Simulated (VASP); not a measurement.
# SnSO in VASP: further runs, part 3 of 3

VASP 6.6.1. The steps go on from the part before.

### 4 Single point, r2SCAN

This run uses another cell than the first one.

POSCAR reads:

```
SnSO
1.0
    3.3271577675      0.0000000000      0.0000000000
   -1.6635788838      2.8814031491      0.0000000000
    0.0000000000      0.0000000000     29.5065667984
Sn O S
1 1 1
Direct
    0.3333333333      0.6666666667      0.3117137729
    0.6666666667      0.3333333333      0.3486694402
    0.6666666667      0.3333333333      0.2546673308
```

INCAR.step1 reads:

```
ALGO = Normal
DIPOL = 0.5 0.5 0.305
EDIFF = 1E-4
ENCUT = 520
GGA = PE
IDIPOL = 3
ISMEAR = -1
LASPH = T
LCHARG = F
LDIPOL = T
LREAL = F
LWAVE = T
NBANDS = 20
NELM = 100
PREC = Accurate
SIGMA = 0.02
```

INCAR.step2 reads:

```
ALGO = Normal
DIPOL = 0.5 0.5 0.305
EDIFF = 1E-7
ENCUT = 520
IDIPOL = 3
ISIF = 2
ISMEAR = -1
ISTART = 1
LASPH = T
LCHARG = T
LDIPOL = T
LELF = T
LMIXTAU = T
LREAL = F
LVACPOTAV = T
LVHAR = T
LWAVE = F
METAGGA = R2SCAN
NBANDS = 20
NELM = 100
PREC = Accurate
SIGMA = 0.02
```

KPOINTS reads:

```
k-points
0
Gamma
  12 12 1
```

Potentials or basis: VASP PAW PBE potentials, release 64 (Sn_d, O, S).

Run with:

```console
> cat potpaw_PBE.64/Sn_d/POTCAR potpaw_PBE.64/O/POTCAR potpaw_PBE.64/S/POTCAR > POTCAR
> cp INCAR.step1 INCAR
> mpirun -np 1 vasp_std > vasp.out
> cp INCAR.step2 INCAR
> mpirun -np 1 vasp_std > vasp.out
```

OUTCAR:

```text
EDIFF = 1E-7
   ENCUT = 520
   ISIF = 2
   ISMEAR = -1
   ISTART = 1
   LASPH = T
   LREAL = F
   METAGGA = R2SCAN
   NELM = 100
   PREC = Accurate

 ion  position               nearest neighbor table
   1  0.333  0.667  0.312-   2 2.21   2 2.21   2 2.21   3 2.55   3 2.55   3 2.55
   2  0.667  0.333  0.349-   1 2.21   1 2.21   1 2.21
   3  0.667  0.333  0.255-   1 2.55   1 2.55   1 2.55

  LATTYP: Found a hexagonal cell.
 ALAT       =     3.3271577675
 C/A-ratio  =     8.8684002564

  Lattice vectors:

 A1 = (   3.3271577675,   0.0000000000,   0.0000000000)
 A2 = (  -1.6635788838,   2.8814031491,   0.0000000000)
 A3 = (   0.0000000000,   0.0000000000,  29.5065667984)

Analysis of symmetry for initial positions (statically):
=====================================================================
 Subroutine PRICEL returns:
 Original cell was already a primitive cell.

 Routine SETGRP: Setting up the symmetry group for a
 hexagonal supercell.

 Subroutine GETGRP returns: Found  6 space group operations
 (whereof  6 operations were pure point group operations)
 out of a pool of 24 trial point group operations.

The static configuration has the point symmetry C_3v.

Analysis of symmetry for dynamics (positions and initial velocities):
=====================================================================
 Subroutine PRICEL returns:
 Original cell was already a primitive cell.

 Routine SETGRP: Setting up the symmetry group for a
 hexagonal supercell.

 Subroutine GETGRP returns: Found  6 space group operations
 (whereof  6 operations were pure point group operations)
 out of a pool of 24 trial point group operations.

The dynamic configuration has the point symmetry C_3v.

 Subroutine INISYM returns: Found  6 space group operations
 (whereof  6 operations are pure point group operations),
 and found     1 'primitive' translations

----------------------------------------------------------------------------------------

                                     Primitive cell

  volume of cell :     282.8760

  direct lattice vectors                    reciprocal lattice vectors
     3.327157768  0.000000000  0.000000000     0.300556833  0.173526568  0.000000000
    -1.663578884  2.881403149  0.000000000     0.000000000  0.347053136  0.000000000
     0.000000000  0.000000000 29.506566798     0.000000000  0.000000000  0.033890761

  length of vectors
     3.327157768  3.327157768 29.506566798     0.347053136  0.347053136  0.033890761

  position of ions in fractional coordinates (direct lattice)
     0.333333333  0.666666667  0.311713773
     0.666666667  0.333333333  0.348669440
     0.666666667  0.333333333  0.254667331

  ion indices of the primitive-cell ions
   primitive index   ion index
                 1           1
                 2           2
                 3           3

----------------------------------------------------------------------------------------

 KPOINTS: k-points

Automatic generation of k-mesh.
 Grid dimensions read from file:
 generate k-points for:   12   12    1

 Generating k-lattice:

  Cartesian coordinates                     Fractional coordinates (reciprocal lattice)
     0.025046403  0.014460547  0.000000000     0.083333333  0.000000000  0.000000000
     0.000000000  0.028921095  0.000000000     0.000000000  0.083333333  0.000000000
     0.000000000  0.000000000  0.033890761     0.000000000  0.000000000  1.000000000

  Length of vectors
     0.028921095  0.028921095  0.033890761

  Shift w.r.t. Gamma in fractional coordinates (k-lattice)
     0.000000000  0.000000000  0.000000000

 Subroutine IBZKPT returns following result:
 ===========================================

 Found     19 irreducible k-points:

 Following reciprocal coordinates:
            Coordinates               Weight
  0.000000  0.000000  0.000000      1.000000
  0.083333  0.000000  0.000000      6.000000
  0.166667 -0.000000  0.000000      6.000000
  0.250000 -0.000000  0.000000      6.000000
  0.333333 -0.000000  0.000000      6.000000
  0.416667 -0.000000  0.000000      6.000000
[... 11 lines left out ...]
  0.333333  0.250000  0.000000     12.000000
  0.333333  0.333333  0.000000      2.000000
   k-points           NKPTS =     19   k-points in BZ     NKDIM =     19   number of bands    NBANDS=     20
   number of dos      NEDOS =    301   number of ions     NIONS =      3
   total plane-waves  NPLWV = 175616
   dimension x,y,z NGX =    28 NGY =   28 NGZ =  224
   dimension x,y,z NGXF=    56 NGYF=   56 NGZF=  448
   ions per type =               1   1   1
   NGX,Y,Z   is equivalent  to a cutoff of  13.99, 13.99, 12.62 a.u.
   NGXF,Y,Z  is equivalent  to a cutoff of  27.98, 27.98, 25.24 a.u.
 SYSTEM =  unknown system
   PREC   = accura    normal or accurate (medium, high low for compatibility)
   ISTART =      1    job   : 0-new  1-cont  2-samecut
   ICHARG =      0    charge: 1-file 2-atom 10-const
   ISPIN  =      1    spin polarized calculation?
   LNONCOLLINEAR =      F non collinear calculations
   LSORBIT =      F    spin-orbit coupling
   LASPH  =      T    aspherical Exc in radial PAW
   ENCUT  =  520.0 eV  38.22 Ry    6.18 a.u.   6.19  6.19 54.86*2*pi/ulx,y,z
   NELM   =    100;   NELMIN=  2; NELMDL=  0     # of ELM steps
   EDIFF  = 0.1E-06   stopping-criterion for ELM
   LREAL  =      F    real-space projection
   EDIFFG = 0.1E-05   stopping-criterion for IOM
   NSW    =      0    number of steps for IOM
   IBRION =     -1    ionic relax: 0-MD 1-quasi-New 2-CG
   NFREE  =      0    steps in history (QN), initial steepest desc. (CG)
   ISIF   =      2    stress and relaxation
   ISYM   =      2    0-nonsym 1-usesym 2-fastsym
   POTIM  = 0.5000    time-step for ionic-motion
   TEBEG  =    0.0;   TEEND  =   0.0 temperature during run
   PSTRESS=    0.0 pullay stress
   NELECT =      26.0000    total number of electrons
   NUPDOWN=      -1.0000    fix difference up-down
   EMIN   =  10.00;   EMAX   =-10.00  energy-range for DOS
   EFERMI =   0.00;   METHOD = LEGACY
   ISMEAR =    -1;   SIGMA  =   0.02  broadening in eV -4-tet -1-fermi 0-gaus
   EFERMI_NEDOS =   21; number of points for ismear=-14 and -15
   IALGO  =     38    algorithm
   IMIX   =      4    mixing-type and parameters
     AMIX     =   0.40;   BMIX     =  1.00
     AMIX_MAG =   1.60;   BMIX_MAG =  1.00
  volume/ion in A,a.u.               =      94.29       636.31
  Fermi-wavevector in a.u.,A,eV,Ry     =   0.738812  1.396152  7.426646  0.545843
  Thomas-Fermi vector in A             =   1.832824
   LORBIT       =      0    0 simple, 1 ext, 2 COOP (PROOUT), +10 PAW based schemes
   METAGGA = R2SCAN    functional components
   LHFCALC =     F    Hartree Fock is set to
   AEXX    =    0.0000 exact exchange contribution
   IVDW    =     0    specifies the selected vdW correction
   LEPSILON=     F    determine dielectric tensor
   LRPA    =     F    only Hartree local field effects (RPA)
 non-spin polarized calculation
  energy-cutoff  :      520.00
  volume of cell :      282.88
 maximum number of plane-waves:      7644
 NGX is ok and might be reduce to    28
   NGX = 13   NGY = 13   NGZ =109

 number of electron      25.9999999 magnetization

 dipolmoment           0.000000      0.000000      0.026631 electrons x Angstroem

 Free energy of the ion-electron system (eV)
  ---------------------------------------------------
  ext. energy  EPLUGINS =         0.00000000
  ---------------------------------------------------
  free energy    TOTEN  =       -40.18905744 eV

  energy without entropy =      -40.18863141  energy(sigma->0) =      -40.18884442

 E-fermi :  -3.9938     XC(G=0):  -2.2185

 val. band max:       -3.9946128456   @ k =   0.0000   0.0000   0.0000
 cond. band min:      -3.8164593236   @ k =   0.0833   0.0000   0.0000
 fundamental gap:      0.1781535220
 Fermi energy:        -3.9938087603

 k-point     1 :       0.0000    0.0000    0.0000
  band No.  band energies     occupation
      1     -26.8767      2.00000
      2     -26.8766      2.00000
      3     -26.8095      2.00000
      4     -26.6958      2.00000
      5     -26.6957      2.00000
      6     -24.1006      2.00000
[... 12 lines left out ...]
     19       3.0007      0.00000
[... 398 lines left out ...]
      4     -26.7648      2.00000
      5     -26.6441      2.00000
      6     -22.8715      2.00000
[... 12 lines left out ...]
     19       6.4379      0.00000
     20       6.9265      0.00000

------------------------ aborting loop because EDIFF is reached ----------------------------------------

 vacuum level on the upper side and lower side of the slab       (xc-potential included)         0.123        -0.206

  FORCE on cell =-STRESS in cart. coord.  units (eV):
  Direction    XX          YY          ZZ          XY          YZ          ZX
  --------------------------------------------------------------------------------------
  -------------------------------------------------------------------------------------
  Total        0.1346263      0.1346263      0.0316533     -0.0000000      0.0000000      0.0000000
  in kB        0.7625077      0.7625077      0.1792808     -0.0000000      0.0000000      0.0000000
  external PRESSURE =       0.5680988 kB  Pullay stress =       0.0000000 kB

 VOLUME and BASIS-vectors are now :
 -----------------------------------------------------------------------------
  energy-cutoff  :      520.00
  volume of cell :      282.88
      direct lattice vectors                 reciprocal lattice vectors
     3.327157768  0.000000000  0.000000000     0.300556833  0.173526568  0.000000000
    -1.663578884  2.881403149  0.000000000     0.000000000  0.347053136  0.000000000
     0.000000000  0.000000000 29.506566798     0.000000000  0.000000000  0.033890761

 POSITION                                       TOTAL-FORCE (eV/Angst)
 -----------------------------------------------------------------------------------
     -0.00000      1.92094      9.19760        -0.000000      0.000000     -0.089977
      1.66358      0.96047     10.28804         0.000000     -0.000000      0.080075
      1.66358      0.96047      7.51436         0.000000     -0.000000      0.009902
 -----------------------------------------------------------------------------------
    total drift:                               -0.000002      0.000001     -0.007885

  FREE ENERGIE OF THE ION-ELECTRON SYSTEM (eV)
  ---------------------------------------------------
  free  energy   TOTEN  =       -40.1890574369 eV

  energy  without entropy=      -40.1886314052  energy(sigma->0) =      -40.18884442

 vacuum level on the upper side and lower side of the slab         2.528         2.025
```

Run time: 16 min. Hardware: 1 thread of AMD EPYC 9755, shared host; peak memory 0.5 GiB.

What came out:

- Free energy: -40.1891 eV
- Largest force: 0.090 eV/Å
- Band gap on the k mesh: zero (filled and empty bands touch)
- Work function of the upper face: 6.52 eV
- Work function of the lower face: 6.02 eV

Forces on the atoms (eV/Å):
```
Sn   0.000  0.000 -0.090
O    0.000  0.000  0.080
S    0.000  0.000  0.010
```

Caveat: the PAW data sets were made with another functional, which shifts forces and pressure a little; spin-orbit coupling is left out, which moves the levels of the heavy elements.

The gap in the log of VASP goes by the Fermi energy; the results here count the filled bands.